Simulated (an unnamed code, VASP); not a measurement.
## One calculation of Cs2Na6TlBi, two programs

```xyz
10
Lattice="0.0000 5.2582 5.2582 5.2582 0.0000 5.2582 5.2582 5.2582 0.0000" Properties=species:S:1:pos:R:3 pbc="T T T"
Tl    5.2582    5.2582    5.2582
Cs    2.6291    2.6291    2.6291
Cs    7.8872    7.8872    7.8872
Na    2.4187    5.2582    5.2582
Na    5.2582    2.4187    5.2582
Na    8.0976    5.2582    5.2582
Na    5.2582    8.0976    5.2582
Na    5.2582    5.2582    2.4187
Na    5.2582    5.2582    8.0976
Bi    0.0000    0.0000    0.0000
```

Alike in both runs: task single point; functional PBE; k mesh 3 × 3 × 3; no spin polarisation.

```csv
,VASP,unnamed code
version,VASP 6.6.1,unnamed code
potentials or method,"VASP PAW PBE potentials, release 64 (Tl_d, Cs_sv, Na_pv, Bi_d)",PAW plane waves
plane-wave cutoff (eV),520,500
occupations,"fermi-dirac, width 0.1 eV",fermi-dirac
valence electrons in the cell,88,100
```

```tsv
	VASP	unnamed code	unnamed code less VASP
gap on the k mesh at the Fermi level (eV)	none	none	-
pressure (GPa)	14.3	14.2	-0.10
rms of the force components (eV/Å)	1.438	1.423	-0.0145
```

Atom by atom the forces differ by 0.015 eV/Å (rms over components). A gap of «none» marks a metal or a gap that the smearing closes. VASP's potentials hold 88 valence electrons a cell and the unnamed code's 100, so a difference there can come from the potentials and not from the codes.

Spin-orbit coupling is off throughout.

Cost of the runs:

|  | VASP | unnamed code |
| --- | --- | --- |
| wall time | not given | 51 s |
| run on | 1 core | 1 thread |
| processor | Intel Xeon Platinum 8488C (Sapphire Rapids) | Intel Xeon 6975P-C (Granite Rapids) |
| launch command | `mpirun -np 1 vasp_std > vasp.out` | `dft run input.yaml --threads 1 --pin off --max-ram 2560MiB --backend cpu --events-out ev --progress --plain --runs-dir out` |

Each run was timed once on a shared host, so it is rough. A time includes anything else that the run computed. The unnamed code was a development build. These times show the scale of the cost.
